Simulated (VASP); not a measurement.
CsBr:

```
Cs Br
1.0
     6.21534    0.00000    0.00000
    -3.10767    5.38264    0.00000
     0.00000    0.00000    7.26175
Cs Br
2 2
Direct
  0.33333 0.66667 0.25000
  0.66667 0.33333 0.75000
  0.66667 0.33333 0.25000
  0.33333 0.66667 0.75000
```

Base run:

```yaml
Program: VASP 6.6.1
Functional: PBE
Potentials_or_basis: VASP PAW PBE potentials, release 64 (Cs_sv, Br)
Cutoff: 500 eV
k_mesh: 6 × 6 × 4
Occupations: gaussian, width 0.01 eV
Spin: no spin polarisation
```

Its results: band gap on the k mesh 4.06 eV; pressure 0.2 GPa.

**Question.** The run is repeated on the same cell with these changes: functional from PBE to LDA; potentials or basis from VASP PAW PBE potentials, release 64 (Cs_sv, Br) to VASP PAW LDA potentials, release 64 (Cs_sv, Br). What comes out?

**Answer.** Band gap on the k mesh 3.83 eV; pressure -1.1 GPa.

Caveats: spin-orbit coupling is left out, which moves the levels of the heavy elements.

A k mesh can miss the band edges.

Wall-clock times with 4 atoms in the input: PBE single point, 51 s; LDA single point, 53 s. They ran on one MPI rank of Intel Xeon 6975P-C (Granite Rapids). Launch command: `mpirun -np 1 vasp_std > vasp.out`. Each time covers all that its run computed. The hosts were shared with other jobs, which can slow a run.
